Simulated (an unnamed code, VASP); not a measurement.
**KBr in VASP and in the unnamed code**

The input POSCAR:

```
KBr
1.0
    0.0000000000      3.2925000000      3.2925000000
    3.2925000000      0.0000000000      3.2925000000
    3.2925000000      3.2925000000      0.0000000000
K Br
1 1
Direct
   -0.0113895216     -0.0113895216      0.0113895216
    0.5000000000      0.5000000000      0.5000000000
```

Contents of INCAR.step1:

```
PREC = Accurate
ENCUT = 520
ISMEAR = 0
SIGMA = 0.05
LREAL = False
LASPH = True
NELM = 80
NBANDS = 15
GGA = PE
ALGO = Normal
EDIFF = 1E-4
LWAVE = True
LCHARG = False
```

Contents of INCAR.step2:

```
PREC = Accurate
ENCUT = 520
EDIFF = 1E-6
ISMEAR = 0
SIGMA = 0.05
LREAL = False
LASPH = True
NELM = 80
ALGO = Normal
ISIF = 2
LWAVE = False
LCHARG = False
METAGGA = R2SCAN
LMIXTAU = True
NBANDS = 15
ISTART = 1
```

The input KPOINTS:

```
Automatic mesh
0
Gamma
  6 6 6
```

Input for the unnamed code:

```yaml
crystal:
  lattice:
    - [0.0, 3.2925, 3.2925]
    - [3.2925, 0.0, 3.2925]
    - [3.2925, 3.2925, 0.0]
  atoms:
    - { symbol: K, position: [-0.0113895216, -0.0113895216, 0.0113895216] }
    - { symbol: Br, position: [0.5, 0.5, 0.5] }
basis:
  ecutwfc: 500
kpoints:
  mp_grid: { grid: [6, 6, 6] }
hamiltonian:
  xc: r2scan
scf:
  occupations: { method: gaussian, width: 0.05 }
output:
  forces: true
  stress: true
  eigenvalues: true
```

Change from the starting cell: all K atoms moved +0.075 Å, as atom 1 towards its neighbour atom 2 (Br) at 3.292 Å.

Alike in both runs: task single point; functional r2SCAN; k mesh 6 × 6 × 6; occupations gaussian, width 0.05 eV; no spin polarisation.

|  | VASP | unnamed code |
| --- | --- | --- |
| version | VASP 6.6.1 | unnamed code |
| potentials or method | VASP PAW PBE potentials, release 64 (K_sv, Br) | scalar-relativistic, plane waves, PAW |
| plane-wave cutoff (eV) | 520 | 500 |
| valence electrons in the cell | 16 | 16 |

```csv
,VASP,unnamed code,unnamed code less VASP
gap on the k mesh at the Fermi level (eV),5.10,5.10,-0.002
least direct gap on the mesh (eV),5.10,5.10,-0.002
pressure (GPa),0.2,0.2,0.00
"traceless stress, the component that is largest in VASP (GPa)",0.09,0.09,-0.001
rms of the force components (eV/Å),0.061,0.060,-0.0008
```

VASP's potentials were made for PBE, not for r2SCAN. Atom by atom the forces differ by 0.001 eV/Å (rms over components).

Cost of the runs:

- unnamed code: 7 s of wall time on 1 thread of an Arm Neoverse V1, started by `dft run input.yaml --threads 1 --pin off --max-ram 2560MiB --backend cpu --events-out ev --progress --plain --runs-dir out`.

Each time is that of a single run on a shared host, so it is rough. A time includes anything else that the run computed. The unnamed code was a development build. These times show the scale of the cost.
